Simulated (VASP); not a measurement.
# Ge (P6_3/mmc) in VASP: single point with PBEsol

Aim: the single point of Ge with PBEsol.

All numbers are computed with VASP 6.6.1; they aren't measurements. Logs are shortened: lines on timing, memory, paths and dates and some standing lists are left out, and cuts for length are marked.

**1. The cell of the first run**

Symmetry: P6_3/mmc, No. 194, hexagonal system. Conventional cell: a = 4.004 Å, b = 4.004 Å, c = 13.145 Å, α = 90.00°, β = 90.00°, γ = 120.00°. Ge (site symmetry 3m) has 4 Ge at 2.45 Å within 3.2 Å. Ge (site symmetry 3m) has 4 Ge at 2.45 to 2.47 Å within 3.2 Å.

This isn't the form of Ge at room conditions, which is diamond.

**2. Single point, PBEsol**

Input file INCAR:

```
SYSTEM = Ge
ALGO = Normal
EDIFF = 1E-6
ENCUT = 500
GGA = PS
GGA_COMPAT = .FALSE.
ISIF = 2
ISMEAR = 0
LASPH = .TRUE.
LCHARG = .FALSE.
LREAL = .FALSE.
LWAVE = .FALSE.
NBANDS = 66
NELM = 120
PREC = Accurate
SIGMA = 0.1
```

Input file KPOINTS:

```
k-points
0
G
  6 6 1
  0 0 0
```

Input file POSCAR:

```
Ge
1.0
    4.0041465845      0.0000000000      0.0000000000
   -2.0020732923      3.4676926627      0.0000000000
    0.0000000000      0.0000000000     13.1450443132
Ge
8
Direct
    0.0000000000      0.0000000000      0.4068077135
    0.0000000000      0.0000000000      0.5931922865
    0.0000000000      0.0000000000      0.9068077135
    0.0000000000      0.0000000000      0.0931922865
    0.3333333333      0.6666666667      0.3441392272
    0.6666666667      0.3333333333      0.6558607728
    0.6666666667      0.3333333333      0.8441392272
    0.3333333333      0.6666666667      0.1558607728
```

Potentials or basis: VASP PAW PBE potentials, release 64 (Ge_d).

Command:

```console
$ cat potpaw_PBE.64/Ge_d/POTCAR > POTCAR
$ mpirun -np 1 vasp_std > vasp.out
```

OUTCAR:

```text
SYSTEM = Ge
   EDIFF = 1E-6
   ENCUT = 500
   GGA = PS
   ISIF = 2
   ISMEAR = 0
   LASPH = .TRUE.
   LREAL = .FALSE.
   NELM = 120
   PREC = Accurate

 ion  position               nearest neighbor table
   1  0.000  0.000  0.407-   2 2.45   5 2.45   5 2.45   5 2.45
   2  0.000  0.000  0.593-   1 2.45   6 2.45   6 2.45   6 2.45
   3  0.000  0.000  0.907-   4 2.45   7 2.45   7 2.45   7 2.45
   4  0.000  0.000  0.093-   3 2.45   8 2.45   8 2.45   8 2.45
   5  0.333  0.667  0.344-   1 2.45   1 2.45   1 2.45   8 2.47
   6  0.667  0.333  0.656-   2 2.45   2 2.45   2 2.45   7 2.47
   7  0.667  0.333  0.844-   3 2.45   3 2.45   3 2.45   6 2.47
   8  0.333  0.667  0.156-   4 2.45   4 2.45   4 2.45   5 2.47

  LATTYP: Found a hexagonal cell.
 ALAT       =     4.0041465845
 C/A-ratio  =     3.2828579164

  Lattice vectors:

 A1 = (   4.0041465845,   0.0000000000,   0.0000000000)
 A2 = (  -2.0020732923,   3.4676926627,   0.0000000000)
 A3 = (   0.0000000000,   0.0000000000,  13.1450443132)

Analysis of symmetry for initial positions (statically):
=====================================================================
 Subroutine PRICEL returns:
 Original cell was already a primitive cell.

 Routine SETGRP: Setting up the symmetry group for a
 hexagonal supercell.

 Subroutine GETGRP returns: Found 24 space group operations
 (whereof 12 operations were pure point group operations)
 out of a pool of 24 trial point group operations.

The static configuration has the point symmetry D_3d.
 The point group associated with its full space group is D_6h.

Analysis of symmetry for dynamics (positions and initial velocities):
=====================================================================
 Subroutine PRICEL returns:
 Original cell was already a primitive cell.

 Routine SETGRP: Setting up the symmetry group for a
 hexagonal supercell.

 Subroutine GETGRP returns: Found 24 space group operations
 (whereof 12 operations were pure point group operations)
 out of a pool of 24 trial point group operations.

The dynamic configuration has the point symmetry D_3d.
 The point group associated with its full space group is D_6h.

 Subroutine INISYM returns: Found 24 space group operations
 (whereof 12 operations are pure point group operations),
 and found     1 'primitive' translations

----------------------------------------------------------------------------------------

                                     Primitive cell

  volume of cell :     182.5209

  direct lattice vectors                    reciprocal lattice vectors
     4.004146584  0.000000000  0.000000000     0.249741107  0.144188095  0.000000000
    -2.002073292  3.467692663  0.000000000     0.000000000  0.288376191  0.000000000
     0.000000000  0.000000000 13.145044313     0.000000000  0.000000000  0.076074297

  length of vectors
     4.004146584  4.004146585 13.145044313     0.288376191  0.288376191  0.076074297

  position of ions in fractional coordinates (direct lattice)
     0.000000000  0.000000000  0.406807714
     0.000000000  0.000000000  0.593192286
     0.000000000  0.000000000  0.906807714
     0.000000000  0.000000000  0.093192286
     0.333333333  0.666666667  0.344139227
     0.666666667  0.333333333  0.655860773
     0.666666667  0.333333333  0.844139227
     0.333333333  0.666666667  0.155860773

  ion indices of the primitive-cell ions
   primitive index   ion index
                 1           1
                 2           2
                 3           3
                 4           4
                 5           5
                 6           6
                 7           7
                 8           8

----------------------------------------------------------------------------------------

 KPOINTS: k-points

Automatic generation of k-mesh.
 Grid dimensions read from file:
 generate k-points for:    6    6    1

 Generating k-lattice:

  Cartesian coordinates                     Fractional coordinates (reciprocal lattice)
     0.041623518  0.024031349  0.000000000     0.166666667  0.000000000  0.000000000
     0.000000000  0.048062698  0.000000000     0.000000000  0.166666667  0.000000000
     0.000000000  0.000000000  0.076074297     0.000000000  0.000000000  1.000000000

  Length of vectors
     0.048062698  0.048062698  0.076074297

  Shift w.r.t. Gamma in fractional coordinates (k-lattice)
     0.000000000  0.000000000  0.000000000

 Subroutine IBZKPT returns following result:
 ===========================================

 Found      7 irreducible k-points:

 Following reciprocal coordinates:
            Coordinates               Weight
  0.000000  0.000000  0.000000      1.000000
  0.166667  0.000000  0.000000      6.000000
  0.333333  0.000000  0.000000      6.000000
  0.500000  0.000000  0.000000      3.000000
  0.166667  0.166667  0.000000      6.000000
  0.333333  0.166667  0.000000     12.000000
  0.333333  0.333333  0.000000      2.000000
   k-points           NKPTS =      7   k-points in BZ     NKDIM =      7   number of bands    NBANDS=     66
   number of dos      NEDOS =    301   number of ions     NIONS =      8
   total plane-waves  NPLWV =  86400
   dimension x,y,z NGX =    30 NGY =   30 NGZ =   96
   dimension x,y,z NGXF=    60 NGYF=   60 NGZF=  192
   ions per type =               8
   NGX,Y,Z   is equivalent  to a cutoff of  12.46, 12.46, 12.14 a.u.
   NGXF,Y,Z  is equivalent  to a cutoff of  24.91, 24.91, 24.28 a.u.
 SYSTEM =  Ge
   PREC   = accura    normal or accurate (medium, high low for compatibility)
   ISTART =      0    job   : 0-new  1-cont  2-samecut
   ICHARG =      2    charge: 1-file 2-atom 10-const
   ISPIN  =      1    spin polarized calculation?
   LNONCOLLINEAR =      F non collinear calculations
   LSORBIT =      F    spin-orbit coupling
   LASPH  =      T    aspherical Exc in radial PAW
   ENCUT  =  500.0 eV  36.75 Ry    6.06 a.u.   7.30  7.30 23.97*2*pi/ulx,y,z
   NELM   =    120;   NELMIN=  2; NELMDL= -5     # of ELM steps
   EDIFF  = 0.1E-05   stopping-criterion for ELM
   LREAL  =      F    real-space projection
   EDIFFG = 0.1E-04   stopping-criterion for IOM
   NSW    =      0    number of steps for IOM
   IBRION =     -1    ionic relax: 0-MD 1-quasi-New 2-CG
   NFREE  =      0    steps in history (QN), initial steepest desc. (CG)
   ISIF   =      2    stress and relaxation
   ISYM   =      2    0-nonsym 1-usesym 2-fastsym
   POTIM  = 0.5000    time-step for ionic-motion
   TEBEG  =    0.0;   TEEND  =   0.0 temperature during run
   PSTRESS=    0.0 pullay stress
   NELECT =     112.0000    total number of electrons
   NUPDOWN=      -1.0000    fix difference up-down
   EMIN   =  10.00;   EMAX   =-10.00  energy-range for DOS
   EFERMI =   0.00;   METHOD = LEGACY
   ISMEAR =     0;   SIGMA  =   0.10  broadening in eV -4-tet -1-fermi 0-gaus
   EFERMI_NEDOS =   21; number of points for ismear=-14 and -15
   IALGO  =     38    algorithm
   IMIX   =      4    mixing-type and parameters
     AMIX     =   0.40;   BMIX     =  1.00
     AMIX_MAG =   1.60;   BMIX_MAG =  1.00
  volume/ion in A,a.u.               =      22.82       153.96
  Fermi-wavevector in a.u.,A,eV,Ry     =   1.391159  2.628908 26.331656  1.935322
  Thomas-Fermi vector in A             =   2.515024
   LORBIT       =      0    0 simple, 1 ext, 2 COOP (PROOUT), +10 PAW based schemes
   GGA     = PS    functional components
   LHFCALC =     F    Hartree Fock is set to
   AEXX    =    0.0000 exact exchange contribution
   IVDW    =     0    specifies the selected vdW correction
   LEPSILON=     F    determine dielectric tensor
   LRPA    =     F    only Hartree local field effects (RPA)
 non-spin polarized calculation
 Gauss-broadening in eV      SIGMA  =   0.10
  energy-cutoff  :      500.00
  volume of cell :      182.52
 maximum number of plane-waves:      4673
 NGX is ok and might be reduce to    30

 number of electron     112.0000117 magnetization

 Free energy of the ion-electron system (eV)
  ---------------------------------------------------
  ext. energy  EPLUGINS =         0.00000000
  ---------------------------------------------------
  free energy    TOTEN  =       -39.31274007 eV

  energy without entropy =      -39.30677828  energy(sigma->0) =      -39.30975918

 E-fermi :   4.8307     XC(G=0): -10.0888

 val. band max:        4.8209231758   @ k =   0.0000   0.0000   0.0000
 cond. band min:       4.8642407440   @ k =   0.0000   0.0000   0.0000
 fundamental gap:      0.0433175682
 Fermi energy:         4.8307279612

 k-point     1 :       0.0000    0.0000    0.0000
  band No.  band energies     occupation
      1     -19.9965      2.00000
      2     -19.9965      2.00000
      3     -19.9886      2.00000
      4     -19.9886      2.00000
      5     -19.9822      2.00000
      6     -19.9822      2.00000
[... 58 lines left out ...]
     65       8.0091      0.00000
     66       8.5581      0.00000

 k-point     2 :       0.1667    0.0000    0.0000
  band No.  band energies     occupation
      1     -20.0107      2.00000
      2     -20.0021      2.00000
      3     -19.9939      2.00000
      4     -19.9932      2.00000
      5     -19.9908      2.00000
      6     -19.9879      2.00000
[... 58 lines left out ...]
     65       8.7885      0.00000
     66       9.0709      0.00000

 k-point     3 :       0.3333    0.0000    0.0000
  band No.  band energies     occupation
      1     -20.0188      2.00000
      2     -20.0064      2.00000
      3     -19.9999      2.00000
      4     -19.9962      2.00000
      5     -19.9953      2.00000
      6     -19.9937      2.00000
[... 58 lines left out ...]
     65       9.6197      0.00000
     66      10.6221      0.00000

 k-point     4 :       0.5000    0.0000    0.0000
  band No.  band energies     occupation
      1     -20.0131      2.00000
      2     -20.0087      2.00000
      3     -20.0062      2.00000
      4     -20.0026      2.00000
      5     -19.9958      2.00000
      6     -19.9947      2.00000
[... 58 lines left out ...]
     65       9.4929      0.00000
     66       9.6241      0.00000

 k-point     5 :       0.1667    0.1667    0.0000
  band No.  band energies     occupation
      1     -20.0167      2.00000
      2     -20.0109      2.00000
      3     -20.0049      2.00000
      4     -19.9980      2.00000
      5     -19.9941      2.00000
      6     -19.9933      2.00000
[... 58 lines left out ...]
     65       8.6031      0.00000
     66       9.2533      0.00000

 k-point     6 :       0.3333    0.1667    0.0000
  band No.  band energies     occupation
      1     -20.0180      2.00000
      2     -20.0153      2.00000
      3     -20.0115      2.00000
      4     -20.0058      2.00000
      5     -20.0023      2.00000
      6     -20.0008      2.00000
[... 58 lines left out ...]
     65       9.0683      0.00000
     66       9.7081      0.00000

 k-point     7 :       0.3333    0.3333    0.0000
  band No.  band energies     occupation
      1     -20.0230      2.00000
      2     -20.0230      2.00000
      3     -20.0137      2.00000
      4     -20.0123      2.00000
      5     -20.0123      2.00000
      6     -20.0004      2.00000
[... 58 lines left out ...]
     65      10.6334      0.00000
     66      10.6358      0.00000

------------------------ aborting loop because EDIFF is reached ----------------------------------------

  FORCE on cell =-STRESS in cart. coord.  units (eV):
  Direction    XX          YY          ZZ          XY          YZ          ZX
  --------------------------------------------------------------------------------------
  -------------------------------------------------------------------------------------
  Total        0.6467296      0.6467296     -1.1350561     -0.0000000      0.0000000      0.0000000
  in kB        5.6770233      5.6770233     -9.9635768     -0.0000000      0.0000000      0.0000000
  external PRESSURE =       0.4634899 kB  Pullay stress =       0.0000000 kB

 VOLUME and BASIS-vectors are now :
 -----------------------------------------------------------------------------
  energy-cutoff  :      500.00
  volume of cell :      182.52
      direct lattice vectors                 reciprocal lattice vectors
     4.004146584  0.000000000  0.000000000     0.249741107  0.144188095  0.000000000
    -2.002073292  3.467692663  0.000000000     0.000000000  0.288376191  0.000000000
     0.000000000  0.000000000 13.145044313     0.000000000  0.000000000  0.076074297

 POSITION                                       TOTAL-FORCE (eV/Angst)
 -----------------------------------------------------------------------------------
      0.00000      0.00000      5.34751         0.000000      0.000000      0.082077
      0.00000      0.00000      7.79754         0.000000     -0.000000     -0.082077
      0.00000      0.00000     11.92003        -0.000000     -0.000000      0.082077
      0.00000      0.00000      1.22502         0.000000      0.000000     -0.082077
     -0.00000      2.31180      4.52373         0.000000      0.000000     -0.048371
      2.00207      1.15590      8.62132        -0.000000     -0.000000      0.048371
      2.00207      1.15590     11.09625        -0.000000     -0.000000     -0.048371
     -0.00000      2.31180      2.04880         0.000000      0.000000      0.048371
 -----------------------------------------------------------------------------------
    total drift:                                0.000000     -0.000000      0.000000

  FREE ENERGIE OF THE ION-ELECTRON SYSTEM (eV)
  ---------------------------------------------------
  free  energy   TOTEN  =       -39.3127400731 eV

  energy  without entropy=      -39.3067782834  energy(sigma->0) =      -39.30975918
```

Wall time 2.8 min (1 thread of Intel Xeon (Emerald Rapids), shared host); peak memory 0.29 GiB.

Results:

* Free energy: -39.3127 eV
* Pressure: 0.0 GPa
* Largest force: 0.082 eV/Å
* Band gap on the k mesh: 0.04 eV

Forces on the atoms (eV/Å):
```
Ge   0.000  0.000  0.082
Ge   0.000  0.000 -0.082
Ge   0.000  0.000  0.082
Ge   0.000  0.000 -0.082
Ge   0.000  0.000 -0.048
Ge   0.000  0.000  0.048
Ge   0.000  0.000 -0.048
Ge   0.000  0.000  0.048
```

Stress tensor (GPa, compression positive):
```
 0.57  0.00  0.00
 0.00  0.57  0.00
 0.00  0.00 -1.00
```

Levels at points of the mesh, in eV from the valence-band top:
```tsv
k point	band 53	band 54	band 55	band 56	band 57	band 58	band 59	band 60
(0.00, 0.00, 0.00)	-0.84	-0.12	-0.06	0.00	0.04	0.04	0.45	0.77
(0.50, 0.00, 0.00)	-2.41	-2.39	-1.81	-1.44	0.18	0.32	0.54	1.37
```

Caveat: the k points lie up to 0.48 Å⁻¹ apart; the PAW data sets were made with another functional, which shifts forces and pressure a little.
